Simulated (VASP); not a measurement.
# Al2O3 (P-3m1) in VASP: settings compared, part 2 of 2

VASP 6.6.1. Earlier steps stand in the parts before.

### Step 3. Vibrations by perturbation theory, PBEsol

This run uses another cell than the first one, of 9.96 Å³/atom.

Input file INCAR:

```
PREC = Accurate
ENCUT = 520
EDIFF = 1E-8
ISMEAR = 0
SIGMA = 0.01
LREAL = False
LASPH = True
NELM = 100
ALGO = Normal
ISIF = 2
LWAVE = False
LCHARG = True
GGA = PS
IBRION = 8
NSW = 1
LEPSILON = True
```

Input file KPOINTS:

```
Automatic mesh
0
Gamma
  9 9 4
```

Input file POSCAR:

```
Al2O3
1.0
    2.8696049796      0.0000000000      0.0000000000
   -1.4348024898      2.4851508112      0.0000000000
    0.0000000000      0.0000000000      6.9862929819
Al O
2 3
Direct
    0.3333333333      0.6666666667      0.1949420496
    0.6666666667      0.3333333333      0.8050579504
    0.0000000000      0.0000000000      0.0000000000
    0.3333333333      0.6666666667      0.7079645358
    0.6666666667      0.3333333333      0.2920354642
```

Potentials or basis: VASP PAW PBE potentials, release 64 (Al, O).

Launch:

```console
$ cat potpaw_PBE.64/Al/POTCAR potpaw_PBE.64/O/POTCAR > POTCAR
$ mpirun -np 1 vasp_std > vasp.out
```

OUTCAR:

```text
PREC = Accurate
   ENCUT = 520
   EDIFF = 1E-8
   ISMEAR = 0
   LREAL = False
   LASPH = True
   NELM = 100
   ISIF = 2
   GGA = PS
   IBRION = 8
   NSW = 1
   LEPSILON = True

 ion  position               nearest neighbor table
   1  0.333  0.667  0.195-   5 1.79   5 1.79   5 1.79   3 2.14   3 2.14   3 2.14   2 3.19   2 3.19
                             2 3.19
   2  0.667  0.333  0.805-   4 1.79   4 1.79   4 1.79   3 2.14   3 2.14   3 2.14   1 3.19   1 3.19
                             1 3.19
   3  0.000  0.000  0.000-   1 2.14   2 2.14   2 2.14   1 2.14   2 2.14   1 2.14
   4  0.333  0.667  0.708-   2 1.79   2 1.79   2 1.79
   5  0.667  0.333  0.292-   1 1.79   1 1.79   1 1.79

  LATTYP: Found a hexagonal cell.
 ALAT       =     2.8696049796
 C/A-ratio  =     2.4345835164

  Lattice vectors:

 A1 = (   2.8696049796,   0.0000000000,   0.0000000000)
 A2 = (  -1.4348024898,   2.4851508112,   0.0000000000)
 A3 = (   0.0000000000,   0.0000000000,   6.9862929819)

Analysis of symmetry for initial positions (statically):
=====================================================================
 Subroutine PRICEL returns:
 Original cell was already a primitive cell.

 Routine SETGRP: Setting up the symmetry group for a
 hexagonal supercell.

 Subroutine GETGRP returns: Found 12 space group operations
 (whereof 12 operations were pure point group operations)
 out of a pool of 24 trial point group operations.

The static configuration has the point symmetry D_3d.

Analysis of symmetry for dynamics (positions and initial velocities):
=====================================================================
 Subroutine PRICEL returns:
 Original cell was already a primitive cell.

 Routine SETGRP: Setting up the symmetry group for a
 hexagonal supercell.

 Subroutine GETGRP returns: Found 12 space group operations
 (whereof 12 operations were pure point group operations)
 out of a pool of 24 trial point group operations.

The dynamic configuration has the point symmetry D_3d.

 Subroutine INISYM returns: Found 12 space group operations
 (whereof 12 operations are pure point group operations),
 and found     1 'primitive' translations

----------------------------------------------------------------------------------------

                                     Primitive cell

  volume of cell :      49.8221

  direct lattice vectors                    reciprocal lattice vectors
[... 714 lines left out ...]
  z     0.00000     0.00000     0.00000     0.00000     0.00000     0.00000

 BORN EFFECTIVE CHARGES (including local field effects) (in |e|, cummulative output)
 ---------------------------------------------------------------------------------
 ion    1
    1     3.02153     0.00000     0.00000
    2     0.00000     3.02153     0.00000
    3    -0.00000    -0.00000     2.18463
 ion    2
    1     3.02153     0.00000     0.00000
    2     0.00000     3.02153     0.00000
    3     0.00000    -0.00000     2.18463
 ion    3
    1    -2.26742     0.00000     0.00000
    2     0.00000    -2.26742     0.00000
    3     0.00000    -0.00000    -1.74814
 ion    4
    1    -1.88782     0.00000     0.00000
    2     0.00000    -1.88782     0.00000
    3     0.00000    -0.00000    -1.31056
 ion    5
    1    -1.88782     0.00000     0.00000
    2     0.00000    -1.88782     0.00000
    3     0.00000    -0.00000    -1.31056

 INTERNAL STRAIN TENSOR FOR ION    5 for displacements in x,y,z  (eV/Angst):
          X           Y           Z          XY          YZ          ZX
  --------------------------------------------------------------------------------
  x     0.00000     0.00000     0.00000     8.66492     0.00000   -15.30372
  y     8.66492    -8.66492     0.00000     0.00000   -15.09687     0.00000
  z   -11.08323   -11.08323   -13.67306     0.00000    -0.00000     0.00000

 SECOND DERIVATIVES (NOT SYMMETRIZED)
 ------------------------------------
               1X          1Y          1Z          2X          2Y          2Z          3X          3Y          3Z          4X          4Y          4Z          5X          5Y          5Z
  1X   -16.297199    0.000000    0.000000    0.415157    0.000000    0.000000   -0.947330    0.000000    0.000000    0.049805    0.000000    0.000000   16.779566    0.000000    0.000000
  1Y     0.000000  -16.297199   -0.000000    0.000000    0.415157    0.000000    0.000000   -0.947330    0.000000    0.000000    0.049805    0.000000    0.000000   16.779566    0.000000
  1Z    -0.000000    0.000000  -21.289311    0.000000    0.000000    8.250243    0.000000   -0.000000    4.126459    0.000000    0.000000   -3.586962    0.000000   -0.000000   12.499571
  2X     0.415157    0.000000    0.000000  -16.297199    0.000000    0.000000   -0.947330    0.000000    0.000000   16.779566    0.000000    0.000000    0.049805    0.000000    0.000000
  2Y     0.000000    0.415157    0.000000    0.000000  -16.297199   -0.000000    0.000000   -0.947330    0.000000    0.000000   16.779566    0.000000    0.000000    0.049805    0.000000
  2Z     0.000000    0.000000    8.250243   -0.000000    0.000000  -21.289311    0.000000   -0.000000    4.126459    0.000000   -0.000000   12.499571    0.000000    0.000000   -3.586962
  3X    -0.956858    0.000000    0.000000   -0.956858    0.000000    0.000000   -1.313229    0.000000    0.000000    1.613472    0.000000    0.000000    1.613472    0.000000    0.000000
  3Y     0.000000   -0.956858    0.000000    0.000000   -0.956858    0.000000    0.000000   -1.313229    0.000000    0.000000    1.613472    0.000000    0.000000    1.613472    0.000000
  3Z     0.000000    0.000000    4.141959    0.000000    0.000000    4.141959    0.000000    0.000000  -16.754471    0.000000   -0.000000    4.235277   -0.000000   -0.000000    4.235277
  4X     0.049779    0.000000    0.000000   16.780615    0.000000    0.000000    1.620024    0.000000    0.000000  -18.652262    0.000000    0.000000    0.201845    0.000000    0.000000
  4Y     0.000000    0.049779    0.000000    0.000000   16.780615    0.000000    0.000000    1.620024   -0.000000   -0.000000  -18.652262    0.000000    0.000000    0.201845    0.000000
  4Z     0.000000    0.000000   -3.589443    0.000000    0.000000   12.491600    0.000000    0.000000    4.243741    0.000000    0.000000  -15.559084   -0.000000    0.000000    2.413186
  5X    16.780615    0.000000    0.000000    0.049779    0.000000    0.000000    1.620024    0.000000    0.000000    0.201845    0.000000    0.000000  -18.652262    0.000000    0.000000
  5Y     0.000000   16.780615    0.000000    0.000000    0.049779    0.000000    0.000000    1.620024   -0.000000    0.000000    0.201845    0.000000   -0.000000  -18.652262    0.000000
  5Z     0.000000    0.000000   12.491600    0.000000    0.000000   -3.589443    0.000000    0.000000    4.243741   -0.000000    0.000000    2.413186    0.000000    0.000000  -15.559084

 Eigenvectors and eigenvalues of the dynamical matrix
 ----------------------------------------------------

   1 f  =   21.454007 THz   134.799499 2PiTHz  715.628630 cm-1    88.726602 meV
             X         Y         Z           dx          dy          dz
     -0.000000  1.656767  1.361922    -0.000000    0.000000    0.495387
      1.434802  0.828384  5.624371     0.000000   -0.000000   -0.495387
      0.000000  0.000000  0.000000    -0.000000    0.000000   -0.000000
     -0.000000  1.656767  4.946048    -0.000000    0.000000    0.504571
      1.434802  0.828384  2.040245     0.000000   -0.000000   -0.504571
[... 105 lines left out ...]
  15 f/i=    0.023534 THz     0.147868 2PiTHz    0.785008 cm-1     0.097329 meV
             X         Y         Z           dx          dy          dz
     -0.000000  1.656767  1.361922     0.255356   -0.444958   -0.000000
      1.434802  0.828384  5.624371     0.255356   -0.444958   -0.000000
      0.000000  0.000000  0.000000     0.199578   -0.347764   -0.000000
     -0.000000  1.656767  4.946048     0.196859   -0.343026   -0.000000
      1.434802  0.828384  2.040245     0.196859   -0.343026   -0.000000

--------------------------------------------------------------------------------------------------------

 MACROSCOPIC STATIC DIELECTRIC TENSOR IONIC CONTRIBUTION
 ------------------------------------------------------
          25.035223    -0.000000    -0.000000
          -0.000000    25.035223     0.000000
          -0.000000     0.000000     2.692198
 ------------------------------------------------------

 ELASTIC MODULI CONTR FROM IONIC RELAXATION (kBar)
 Direction    XX          YY          ZZ          XY          YZ          ZX
 --------------------------------------------------------------------------------
 XX       -1940.3204   1053.6739   -622.0240     -0.0000    -50.1562     -0.0000
 YY        1053.6739  -1940.3204   -622.0240      0.0000     50.1562      0.0000
 ZZ        -622.0240   -622.0240  -2371.5743     -0.0000     -0.0000     -0.0000
 XY          -0.0000      0.0000     -0.0000  -1496.9972     -0.0000     -1.7269
 YZ         -50.1562     50.1562     -0.0000     -0.0000   -976.0489     -0.0000
 ZX          -0.0000      0.0000     -0.0000     -1.7269     -0.0000   -965.0875
 --------------------------------------------------------------------------------

 PIEZOELECTRIC TENSOR IONIC CONTR  for field in x, y, z        (C/m^2)
          XX          YY          ZZ          XY          YZ          ZX
  --------------------------------------------------------------------------------
  x    -0.00000     0.00000    -0.00000    -0.00000    -0.00000    -0.00000
  y     0.00000    -0.00000    -0.00000    -0.00000     0.00000    -0.00000
  z    -0.00000     0.00000     0.00000    -0.00000    -0.00000    -0.00000
```

stdout:

```text
POSCAR found type information on POSCAR AlO
 POSCAR found :  2 types and       5 ions
 scaLAPACK will be used
 -----------------------------------------------------------------------------
|                                                                             |
|                                                                             |
[... 55 lines left out ...]
 first order change of Fermi-energy  -0.16945E-04
 force on displaced ion       4 direction 1 : -18.652  -0.001  -0.000
 Born effective charge ion    4 direction 1 :  -1.888   0.000  -0.000
 Linear response progress:
 first order change of Fermi-energy  -0.89230E+00
 force on displaced ion       4 direction 3 :  -0.000   0.000 -15.559
 Born effective charge ion    4 direction 3 :  -0.000   0.000  -1.312
 Born effective charges drift removed
 Linear response finished
```

It took 6.9 min on 1 thread of Intel Xeon 6975P-C (Granite Rapids), shared host; peak memory 0.46 GiB.

Results:

* Electronic dielectric tensor (diagonal): 3.17, 3.17, 2.74
* Born charges (mean of the diagonal): Al +2.74; O -2.09, -1.70 (each value once) e
* Highest phonon frequency at Γ, LO-TO splitting left out: 716 cm⁻¹

Phonon frequencies in cm⁻¹ (negative: imaginary):
```tsv
q point	frequencies
(0.000, 0.000, 0.000)	-1 -1 0 113 113 148 148 302 528 601 688 688 690 690 716
```

Electronic dielectric tensor:
```
3.17 0.00 0.00
0.00 3.17 0.00
0.00 0.00 2.74
```

Born effective charge tensors (e):
atom 1, Al
```
3.02 0.00 0.00
0.00 3.02 0.00
0.00 0.00 2.18
```
atom 2, Al
```
3.02 0.00 0.00
0.00 3.02 0.00
0.00 0.00 2.18
```
atom 3, O
```
-2.27  0.00  0.00
 0.00 -2.27  0.00
 0.00  0.00 -1.75
```
atom 4, O
```
-1.89  0.00  0.00
 0.00 -1.89  0.00
 0.00  0.00 -1.31
```
atom 5, O
```
-1.89  0.00  0.00
 0.00 -1.89  0.00
 0.00  0.00 -1.31
```

Caveat: the PAW data sets were made with another functional, which shifts forces and pressure a little.
